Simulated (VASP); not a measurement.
CdSe, 4 atoms in the cell. It takes space group P6_3mc (No. 186, hexagonal). Conventional cell: a = 4.405 Å, b = 4.405 Å, c = 7.191 Å, α = 90.00°, β = 90.00°, γ = 120.00°. Within 3.5 Å of Cd (site symmetry 3m) lie 4 Se at 2.67 to 2.77 Å. Within 3.5 Å of Se (site symmetry 3m) lie 4 Cd at 2.67 to 2.77 Å. 

```yaml
Program: VASP 6.6.1
Task: single point
Functional: PBE
Potentials_or_basis: VASP PAW PBE potentials, release 64 (Cd, Se)
Cutoff: 500 eV
k_mesh: 6 × 6 × 4
Occupations: gaussian, width 0.01 eV
Spin: no spin polarisation
Dipole_correction: no
Further_INCAR_settings: ALGO = Normal; EDIFF = 1e-06; NBANDS = 26
```

Potentials or basis: VASP PAW PBE potentials, release 64 (Cd, Se).

Launch:

```console
$ cat potpaw_PBE.64/Cd/POTCAR potpaw_PBE.64/Se/POTCAR > POTCAR
$ mpirun -np 1 vasp_std > vasp.out
```

Hardware: 1 thread of Intel Xeon 8481C (shared host).

Task: Estimate the wall time of this run.

Result: It took 51 s on 1 thread of Intel Xeon 8481C, on a shared host, peak memory 0.24 GiB. Counts: scf iterations 14, k points 21.
